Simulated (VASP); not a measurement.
# AlAs in VASP: further runs

AlAs is run at these levels: PBE+D3(BJ); tasks: single point.

Program: VASP 6.6.1. These are calculated values, not measurements. Logs are shortened: lines on timing, memory, paths and dates and some standing lists are left out, and cuts for length are marked.

### Step 1. The cell of the first run

The cell holds a slab with vacuum, 4 atoms: a = 4.038 Å, b = 4.038 Å, c = 18.417 Å, α = 90.00°, β = 90.00°, γ = 120.00°.

### Step 2. Single point, PBE+D3(BJ)

The input, INCAR:

```
SYSTEM = AlAs
ALGO     = Normal         ! electronic algorithm
DIPOL    = 0.5 0.5 0.377
EDIFF    = 1E-6           ! SCF threshold, eV
ENCUT    = 400            ! plane-wave cutoff, eV
GGA      = PE             ! functional
GGA_COMPAT= .False.      
IDIPOL   = 3            
ISIF     = 2              ! what is computed and relaxed
ISMEAR   = 0              ! smearing method
IVDW     = 12             ! dispersion correction
LASPH    = .True.         ! aspherical terms in the spheres
LCHARG   = .False.        ! write CHGCAR
LDIPOL   = .True.       
LREAL    = .False.        ! projectors in reciprocal space
LWAVE    = .False.        ! write WAVECAR
NBANDS   = 16             ! bands
NELM     = 120            ! most SCF steps
NELMDL   = -8           
PREC     = Accurate       ! precision mode
SIGMA    = 0.05           ! smearing width, eV
```

The input, KPOINTS:

```
k-points
0
Gamma
  9 9 1
  0 0 0
```

The input, POSCAR:

```
AlAs
1.0
    4.0381638196      0.0000000000      0.0000000000
   -2.0190819098      3.4971524524      0.0000000000
    0.0000000000      0.0000000000     18.4172774201
Al As
2 2
Direct
    0.3333333333      0.6666666667      0.2692384220
    0.0000000000      1.0000000000      0.5096995178
    0.6666666667      0.3333333333      0.2443357885
    0.3333333333      0.6666666667      0.4847968843
```

Potentials or basis: VASP PAW PBE potentials, release 64 (Al, As).

Run with:

```console
cat potpaw_PBE.64/Al/POTCAR potpaw_PBE.64/As/POTCAR > POTCAR
mpirun -np 1 vasp_std > vasp.out
```

OUTCAR:

```text
SYSTEM = AlAs
   EDIFF = 1E-6
   ENCUT = 400
   GGA = PE
   ISIF = 2
   ISMEAR = 0
   IVDW = 12
   LASPH = .True.
   LREAL = .False.
   NELM = 120
   NELMDL = -8
   PREC = Accurate
 IVDW          = 12

 ion  position               nearest neighbor table
   1  0.333  0.667  0.269-   3 2.38   3 2.38   3 2.38
   2  0.000  0.000  0.510-   4 2.38   4 2.38   4 2.38
   3  0.667  0.333  0.244-   1 2.38   1 2.38   1 2.38
   4  0.333  0.667  0.485-   2 2.38   2 2.38   2 2.38

  LATTYP: Found a hexagonal cell.
 ALAT       =     4.0381638196
 C/A-ratio  =     4.5608049210

  Lattice vectors:

 A1 = (   4.0381638196,   0.0000000000,   0.0000000000)
 A2 = (  -2.0190819098,   3.4971524524,   0.0000000000)
 A3 = (   0.0000000000,   0.0000000000,  18.4172774201)

Analysis of symmetry for initial positions (statically):
=====================================================================
 Subroutine PRICEL returns:
 Original cell was already a primitive cell.

 Routine SETGRP: Setting up the symmetry group for a
 hexagonal supercell.

 Subroutine GETGRP returns: Found  6 space group operations
 (whereof  6 operations were pure point group operations)
 out of a pool of 24 trial point group operations.

The static configuration has the point symmetry C_3v.

Analysis of symmetry for dynamics (positions and initial velocities):
=====================================================================
 Subroutine PRICEL returns:
 Original cell was already a primitive cell.

 Routine SETGRP: Setting up the symmetry group for a
 hexagonal supercell.

 Subroutine GETGRP returns: Found  6 space group operations
 (whereof  6 operations were pure point group operations)
 out of a pool of 24 trial point group operations.

The dynamic configuration has the point symmetry C_3v.

 Subroutine INISYM returns: Found  6 space group operations
 (whereof  6 operations are pure point group operations),
 and found     1 'primitive' translations

----------------------------------------------------------------------------------------

                                     Primitive cell

  volume of cell :     260.0902

  direct lattice vectors                    reciprocal lattice vectors
     4.038163820  0.000000000  0.000000000     0.247637304  0.142973464  0.000000000
    -2.019081910  3.497152452  0.000000000     0.000000000  0.285946928  0.000000000
     0.000000000  0.000000000 18.417277420     0.000000000  0.000000000  0.054296842

  length of vectors
     4.038163820  4.038163820 18.417277420     0.285946928  0.285946928  0.054296842

  position of ions in fractional coordinates (direct lattice)
     0.333333333  0.666666667  0.269238422
     0.000000000  0.000000000  0.509699518
     0.666666667  0.333333333  0.244335789
     0.333333333  0.666666667  0.484796884

  ion indices of the primitive-cell ions
   primitive index   ion index
                 1           1
                 2           2
                 3           3
                 4           4

----------------------------------------------------------------------------------------

 KPOINTS: k-points

Automatic generation of k-mesh.
 Grid dimensions read from file:
 generate k-points for:    9    9    1

 Generating k-lattice:

  Cartesian coordinates                     Fractional coordinates (reciprocal lattice)
     0.027515256  0.015885940  0.000000000     0.111111111  0.000000000  0.000000000
     0.000000000  0.031771881  0.000000000     0.000000000  0.111111111  0.000000000
     0.000000000  0.000000000  0.054296842     0.000000000  0.000000000  1.000000000

  Length of vectors
     0.031771881  0.031771881  0.054296842

  Shift w.r.t. Gamma in fractional coordinates (k-lattice)
     0.000000000  0.000000000  0.000000000

 Subroutine IBZKPT returns following result:
 ===========================================

 Found     12 irreducible k-points:

 Following reciprocal coordinates:
            Coordinates               Weight
  0.000000  0.000000  0.000000      1.000000
  0.111111  0.000000  0.000000      6.000000
  0.222222  0.000000  0.000000      6.000000
  0.333333  0.000000  0.000000      6.000000
  0.444444  0.000000  0.000000      6.000000
  0.111111  0.111111  0.000000      6.000000
  0.222222  0.111111  0.000000     12.000000
  0.333333  0.111111  0.000000     12.000000
  0.444444  0.111111  0.000000      6.000000
  0.222222  0.222222  0.000000      6.000000
  0.333333  0.222222  0.000000     12.000000
  0.333333  0.333333  0.000000      2.000000
   k-points           NKPTS =     12   k-points in BZ     NKDIM =     12   number of bands    NBANDS=     16
   number of dos      NEDOS =    301   number of ions     NIONS =      4
   total plane-waves  NPLWV =  94080
   dimension x,y,z NGX =    28 NGY =   28 NGZ =  120
   dimension x,y,z NGXF=    56 NGYF=   56 NGZF=  240
   ions per type =               2   2
   NGX,Y,Z   is equivalent  to a cutoff of  11.53, 11.53, 10.83 a.u.
   NGXF,Y,Z  is equivalent  to a cutoff of  23.05, 23.05, 21.66 a.u.
 SYSTEM =  AlAs
   PREC   = accura    normal or accurate (medium, high low for compatibility)
   ISTART =      0    job   : 0-new  1-cont  2-samecut
   ICHARG =      2    charge: 1-file 2-atom 10-const
   ISPIN  =      1    spin polarized calculation?
   LNONCOLLINEAR =      F non collinear calculations
   LSORBIT =      F    spin-orbit coupling
   LASPH  =      T    aspherical Exc in radial PAW
   ENCUT  =  400.0 eV  29.40 Ry    5.42 a.u.   6.59  6.59 30.03*2*pi/ulx,y,z
   NELM   =    120;   NELMIN=  2; NELMDL= -8     # of ELM steps
   EDIFF  = 0.1E-05   stopping-criterion for ELM
   LREAL  =      F    real-space projection
   EDIFFG = 0.1E-04   stopping-criterion for IOM
   NSW    =      0    number of steps for IOM
   IBRION =     -1    ionic relax: 0-MD 1-quasi-New 2-CG
   NFREE  =      0    steps in history (QN), initial steepest desc. (CG)
   ISIF   =      2    stress and relaxation
   ISYM   =      2    0-nonsym 1-usesym 2-fastsym
   POTIM  = 0.5000    time-step for ionic-motion
   TEBEG  =    0.0;   TEEND  =   0.0 temperature during run
   PSTRESS=    0.0 pullay stress
   NELECT =      16.0000    total number of electrons
   NUPDOWN=      -1.0000    fix difference up-down
   EMIN   =  10.00;   EMAX   =-10.00  energy-range for DOS
   EFERMI =   0.00;   METHOD = LEGACY
   ISMEAR =     0;   SIGMA  =   0.05  broadening in eV -4-tet -1-fermi 0-gaus
   EFERMI_NEDOS =   21; number of points for ismear=-14 and -15
   IALGO  =     38    algorithm
   IMIX   =      4    mixing-type and parameters
     AMIX     =   0.40;   BMIX     =  1.00
     AMIX_MAG =   1.60;   BMIX_MAG =  1.00
  volume/ion in A,a.u.               =      65.02       438.79
  Fermi-wavevector in a.u.,A,eV,Ry     =   0.646259  1.221253  5.682489  0.417651
  Thomas-Fermi vector in A             =   1.714184
   LORBIT       =      0    0 simple, 1 ext, 2 COOP (PROOUT), +10 PAW based schemes
   GGA     = PE    functional components
   LHFCALC =     F    Hartree Fock is set to
   AEXX    =    0.0000 exact exchange contribution
   IVDW    =    12    specifies the selected vdW correction
   LEPSILON=     F    determine dielectric tensor
   LRPA    =     F    only Hartree local field effects (RPA)
 non-spin polarized calculation
 Gauss-broadening in eV      SIGMA  =   0.05
  energy-cutoff  :      400.00
  volume of cell :      260.09
 maximum number of plane-waves:      4789
 NGX is ok and might be reduce to    28
   NGX = 13   NGY = 13   NGZ = 61

 number of electron      15.9999999 magnetization

 dipolmoment           0.000000      0.000000     -0.145647 electrons x Angstroem

 Free energy of the ion-electron system (eV)
  ---------------------------------------------------
  ext. energy  EPLUGINS =         0.00000000
  ---------------------------------------------------
  free energy    TOTEN  =       -16.82352222 eV

  energy without entropy =      -16.82352222  energy(sigma->0) =      -16.82352222

 E-fermi :  -1.3236     XC(G=0):  -4.1236

 val. band max:       -1.5711143769   @ k =   0.3333   0.3333   0.0000
 cond. band min:      -0.7519934712   @ k =   0.0000   0.0000   0.0000
 fundamental gap:      0.8191209057
 Fermi energy:        -1.3236159420

 k-point     1 :       0.0000    0.0000    0.0000
  band No.  band energies     occupation
      1     -13.4833      2.00000
      2     -12.4258      2.00000
      3      -4.8442      2.00000
      4      -3.4806      2.00000
      5      -3.1320      2.00000
      6      -3.1320      2.00000
[... 8 lines left out ...]
     15       3.1111      0.00000
     16       3.2158      0.00000

 k-point     2 :       0.1111    0.0000    0.0000
  band No.  band energies     occupation
      1     -13.3843      2.00000
      2     -12.3266      2.00000
      3      -4.7965      2.00000
      4      -4.0358      2.00000
      5      -3.4042      2.00000
      6      -3.3037      2.00000
[... 8 lines left out ...]
     15       3.0289      0.00000
     16       3.3099      0.00000

 k-point     3 :       0.2222    0.0000    0.0000
  band No.  band energies     occupation
      1     -13.1069      2.00000
      2     -12.0486      2.00000
      3      -5.6311      2.00000
      4      -4.6635      2.00000
      5      -4.1232      2.00000
      6      -3.6701      2.00000
[... 8 lines left out ...]
     15       3.7144      0.00000
     16       3.8625      0.00000

 k-point     4 :       0.3333    0.0000    0.0000
  band No.  band energies     occupation
      1     -12.7250      2.00000
      2     -11.6655      2.00000
      3      -6.8468      2.00000
      4      -5.8135      2.00000
      5      -4.0095      2.00000
      6      -3.7038      2.00000
[... 8 lines left out ...]
     15       4.5404      0.00000
     16       4.8937      0.00000

 k-point     5 :       0.4444    0.0000    0.0000
  band No.  band energies     occupation
      1     -12.4136      2.00000
      2     -11.3530      2.00000
      3      -7.6027      2.00000
      4      -6.5674      2.00000
      5      -4.2017      2.00000
      6      -3.1860      2.00000
[... 8 lines left out ...]
     15       4.9445      0.00000
     16       5.0711      0.00000

 k-point     6 :       0.1111    0.1111    0.0000
  band No.  band energies     occupation
      1     -13.1957      2.00000
      2     -12.1376      2.00000
      3      -5.2421      2.00000
      4      -4.4557      2.00000
      5      -3.9911      2.00000
      6      -3.6894      2.00000
[... 8 lines left out ...]
     15       3.0824      0.00000
     16       3.7612      0.00000

 k-point     7 :       0.2222    0.1111    0.0000
  band No.  band energies     occupation
      1     -12.8615      2.00000
      2     -11.8025      2.00000
      3      -6.3553      2.00000
      4      -5.3289      2.00000
      5      -4.2213      2.00000
      6      -3.8753      2.00000
[... 8 lines left out ...]
     15       3.7463      0.00000
     16       4.2007      0.00000

 k-point     8 :       0.3333    0.1111    0.0000
  band No.  band energies     occupation
      1     -12.4988      2.00000
      2     -11.4384      2.00000
      3      -7.2859      2.00000
      4      -6.2508      2.00000
      5      -4.5908      2.00000
      6      -3.5505      2.00000
[... 8 lines left out ...]
     15       4.5093      0.00000
     16       4.8778      0.00000

 k-point     9 :       0.4444    0.1111    0.0000
  band No.  band energies     occupation
      1     -12.3274      2.00000
      2     -11.2664      2.00000
      3      -7.6578      2.00000
      4      -6.6226      2.00000
      5      -4.7196      2.00000
      6      -3.6757      2.00000
[... 8 lines left out ...]
     15       4.4525      0.00000
     16       5.1062      0.00000

 k-point    10 :       0.2222    0.2222    0.0000
  band No.  band energies     occupation
      1     -12.5342      2.00000
      2     -11.4740      2.00000
      3      -7.0404      2.00000
      4      -6.0063      2.00000
      5      -4.9785      2.00000
      6      -3.9356      2.00000
[... 8 lines left out ...]
     15       3.6016      0.00000
     16       3.9243      0.00000

 k-point    11 :       0.3333    0.2222    0.0000
  band No.  band energies     occupation
      1     -12.2792      2.00000
      2     -11.2180      2.00000
      3      -7.4901      2.00000
      4      -6.4546      2.00000
      5      -5.4268      2.00000
      6      -4.3856      2.00000
[... 8 lines left out ...]
     15       4.2701      0.00000
     16       4.7437      0.00000

 k-point    12 :       0.3333    0.3333    0.0000
  band No.  band energies     occupation
      1     -12.1863      2.00000
      2     -11.1246      2.00000
      3      -7.5168      2.00000
      4      -6.4810      2.00000
      5      -5.8050      2.00000
      6      -4.7653      2.00000
[... 8 lines left out ...]
     15       4.5829      0.00000
     16       4.9064      0.00000

------------------------ aborting loop because EDIFF is reached ----------------------------------------

 vacuum level on the upper side and lower side of the slab       (xc-potential included)        -0.943         0.732

 Edisp (eV)   -0.68681

 E8    (eV) :    -0.3070

  FORCE on cell =-STRESS in cart. coord.  units (eV):
  Direction    XX          YY          ZZ          XY          YZ          ZX
  --------------------------------------------------------------------------------------
  -------------------------------------------------------------------------------------
  Total       0.13746     0.13746    -0.91187    -0.00000     0.00000     0.00000
  in kB       0.84676     0.84676    -5.61719    -0.00000     0.00000     0.00000
  external pressure =       -1.31 kB  Pullay stress =        0.00 kB

 VOLUME and BASIS-vectors are now :
 -----------------------------------------------------------------------------
  energy-cutoff  :      400.00
  volume of cell :      260.09
      direct lattice vectors                 reciprocal lattice vectors
     4.038163820  0.000000000  0.000000000     0.247637304  0.142973464  0.000000000
    -2.019081910  3.497152452  0.000000000     0.000000000  0.285946928  0.000000000
     0.000000000  0.000000000 18.417277420     0.000000000  0.000000000  0.054296842

 POSITION                                       TOTAL-FORCE (eV/Angst)
 -----------------------------------------------------------------------------------
     -0.00000      2.33143      4.95864        -0.000000     -0.000000      0.194325
      0.00000      0.00000      9.38728        -0.000000     -0.000000     -0.055409
      2.01908      1.16572      4.50000        -0.000000      0.000000      0.022111
     -0.00000      2.33143      8.92864         0.000000     -0.000000     -0.161028
 -----------------------------------------------------------------------------------
    total drift:                                0.000000     -0.000000     -0.000271

  FREE ENERGIE OF THE ION-ELECTRON SYSTEM (eV)
  ---------------------------------------------------
  free  energy   TOTEN  =       -17.5103311868 eV

  energy  without entropy=      -17.5103311868  energy(sigma->0) =      -17.51033119

 vacuum level on the upper side and lower side of the slab         2.177         4.040
```

Run time: 91 s. Hardware: 1 thread of Intel Xeon (Emerald Rapids), shared host; peak memory 0.29 GiB.

Results:

* Free energy: -17.5103 eV
* Largest force: 0.194 eV/Å
* Band gap on the k mesh: 0.82 eV (least direct gap 1.10 eV)
* Dispersion energy per atom: -0.172 eV

Forces in eV/Å, atoms in the order of the input:
```
Al   0.000  0.000  0.194
Al   0.000  0.000 -0.055
As   0.000  0.000  0.022
As   0.000  0.000 -0.161
```

### Step 3. Single point, PBE+D3(BJ) (layers slid over each other)

The input, INCAR:

```
SYSTEM = AlAs
PREC = Accurate ; ENCUT = 400
EDIFF = 1E-6 ; ISMEAR = 0
SIGMA = 0.05 ; LREAL = .FALSE.
LASPH = .TRUE. ; NELM = 120
ALGO = Normal ; ISIF = 2
LWAVE = .FALSE. ; LCHARG = .FALSE.
LDIPOL = .TRUE. ; IDIPOL = 3
DIPOL = 0.5 0.5 0.377 ; GGA = PE
IVDW = 12 ; NBANDS = 16
GGA_COMPAT = .FALSE. ; NELMDL = -8
```

The input, KPOINTS:

```
Automatic mesh
0
G
  9 9 1
  0 0 0
```

The input, POSCAR:

```
AlAs
1.0
    4.0381638196      0.0000000000      0.0000000000
   -2.0190819098      3.4971524524      0.0000000000
    0.0000000000      0.0000000000     18.4172774201
Al As
2 2
Direct
    0.3333333333      0.6666666667      0.2692384220
    0.3333333333      1.6666666667      0.5096995178
    0.6666666667      0.3333333333      0.2443357885
    0.6666666667      1.3333333333      0.4847968843
```

Potentials or basis: VASP PAW PBE potentials, release 64 (Al, As).

Run with:

```console
cat potpaw_PBE.64/Al/POTCAR potpaw_PBE.64/As/POTCAR > POTCAR
mpirun -np 1 vasp_std > vasp.out
```

Run time: 59 s. Hardware: 1 thread of Intel Xeon 8481C, shared host; peak memory 0.3 GiB.

It converged, with:

| Item | Value |
| --- | --- |
| Free energy | -17.4117 eV |
| Largest force | 0.047 eV/Å |
| Band gap on the k mesh | 0.86 eV (least direct gap 1.01 eV) |
| Dispersion energy per atom | -0.172 eV |

Forces in eV/Å, atoms in the order of the input:
```
Al   0.000  0.000  0.026
Al   0.000  0.000  0.044
As   0.000  0.000 -0.024
As   0.000  0.000 -0.047
```

Levels at points of the mesh, in eV from the valence-band top:
```csv
k point,band 5,band 6,band 7,band 8,band 9,band 10,band 11,band 12
"(0.00, 0.00, 0.00)",-1.43,-1.43,-0.65,-0.65,0.86,1.80,2.88,3.87
```

Caveat: the cell differs from its parent crystal (layers slid over each other).
